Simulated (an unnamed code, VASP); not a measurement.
BP: VASP beside the unnamed code

The input INCAR:

```
SYSTEM = BP
ALGO = Normal ; EDIFF = 1E-6
ENCUT = 500 ; GGA = PS
GGA_COMPAT = .False. ; ISIF = 2
ISMEAR = 0 ; LASPH = .True.
LCHARG = .True. ; LELF = .True.
LREAL = .False. ; LVHAR = .True.
LWAVE = .False. ; NBANDS = 11
NELM = 120 ; PREC = Accurate
SIGMA = 0.01
```

KPOINTS

```
k-points
0
Gamma
  8 8 8
  0 0 0
```

Contents of POSCAR:

```
BP
1.0
    0.0000000000      2.2600702900      2.2600702900
    2.2600702900      0.0000000000      2.2600702900
    2.2600702900      2.2600702900      0.0000000000
B P
1 1
Direct
    0.0022123206      0.0022123206      0.0022123206
    0.7500000000      0.7500000000      0.7500000000
```

Input for the unnamed code:

```yaml
crystal:
  lattice:
    - [0.0, 2.26007029005, 2.26007029005]
    - [2.26007029005, 0.0, 2.26007029005]
    - [2.26007029005, 2.26007029005, 0.0]
  atoms:
    - { symbol: B, position: [0.002212320573, 0.002212320573, 0.002212320573] }
    - { symbol: P, position: [0.75, 0.75, 0.75] }
kpoints:
  mp_grid: { grid: [8, 8, 8] }
scf:
  occupations: { method: fixed }
  convergence: { dr2_threshold: 1.0e-10 }
hamiltonian:
  xc: pbesol
  pseudopotentials: { kind: paw }
output:
  forces: true
  stress: true
  eigenstates:
    kpoints:
      - [0.0, 0.0, 0.0]
      - [0.0, 0.416767098, 0.416767097]
      - [0.416767098, 0.0, 0.416767097]
      - [0.416767098, 0.416767097, 0.0]
      - [0.5, 0.5, 0.0]
      - [0.5, 0.0, 0.5]
      - [0.0, 0.5, 0.5]
      - [0.0, 0.5, 0.0]
      - [0.5, 0.0, 0.0]
      - [0.0, 0.0, 0.5]
      - [0.5, 0.5, 0.5]
  eigenvalues: true
```

Change from the starting cell: atom 1 moved by [0.01, 0.01, 0.01] A, PAW files.

Alike in both runs: task single point; functional PBEsol; k mesh 8 × 8 × 8; no spin polarisation.

|  | VASP | unnamed code |
| --- | --- | --- |
| version | VASP 6.6.1 | unnamed code |
| potentials or method | VASP PAW PBE potentials, release 64 (B, P) | PAW with the unnamed code's default frozen-core files, scalar-relativistic |
| plane-wave cutoff (eV) | 500 | 420 |
| occupations | gaussian, width 0.01 eV | fixed |
| valence electrons in the cell | 8 | 8 |

|  | VASP | unnamed code | unnamed code less VASP |
| --- | --- | --- | --- |
| gap on the k mesh at the Fermi level (eV) | 0.99 | 1.00 | +0.004 |
| pressure (GPa) | 0.2 | 0.0 | -0.11 |
| traceless stress, the component that is largest in VASP (GPa) | -0.53 | -0.53 | +0.002 |
| rms of the force components (eV/Å) | 0.188 | 0.188 | +0.0002 |

VASP's potentials were made for PBE, not for PBEsol. Atom by atom the forces differ by 0.000 eV/Å (rms over components).

Cost of the runs:

- unnamed code: 1.6 s of wall time on 1 thread of an Intel Xeon Platinum 8488C (Sapphire Rapids), started by `dft run input.yaml --threads 1 --pin off --max-ram 3072MiB --backend cpu --events-out ev --progress --plain --runs-dir out`.

Each run was timed once on a host shared with other jobs, which can slow it. A run may also have computed things that aren't shown. The unnamed code was a development build. These times show the scale of the cost.
